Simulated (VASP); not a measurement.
Input of a VASP 6.6.1 run:

Contents of INCAR:

```
SYSTEM = CdTe
  PREC = Accurate
  ENCUT = 400
  EDIFF = 1E-6
  ISMEAR = -1
  SIGMA = 0.05
  LREAL = .False.
  LASPH = .True.
  NELM = 120
  ALGO = Normal
  ISIF = 2
  LWAVE = .False.
  LCHARG = .False.
  LDIPOL = .True.
  IDIPOL = 3
  DIPOL = 0.5 0.5 0.500
  GGA = PE
  NBANDS = 16
  GGA_COMPAT = .False.
  NELMDL = -8
```

File KPOINTS:

```
regular mesh
0
Gamma
  9 9 1
  0 0 0
```

Contents of POSCAR:

```
CdTe
1.0
    4.9084575070      0.0000000000      0.0000000000
   -2.4542287535      4.2508488944      0.0000000000
    0.0000000000      0.0000000000     16.0000000000
Cd Te
1 1
Direct
    0.3333333333      0.6666666667      0.5000000000
    0.6666666667      0.3333333333      0.5000000000
```

Potentials or basis: VASP PAW PBE potentials, release 64 (Cd, Te).

Launch:

```console
$ cat potpaw_PBE.64/Cd/POTCAR potpaw_PBE.64/Te/POTCAR > POTCAR
$ mpirun -np 1 vasp_std > vasp.out
```

Estimate the band gap on the k mesh.

0.40 eV (least direct gap 0.69 eV).

Caveat: the cell differs from its parent crystal (plane stretched by 1.03); semilocal functionals underestimate gaps, and a narrow one can read as zero; spin-orbit coupling is left out, which moves the levels of the heavy elements.

Run time: the PBE single point behind this (2 atoms in its input) took 72 s (wall time) on one MPI rank of Intel Xeon 8481C. The host was shared, so the time is rough.
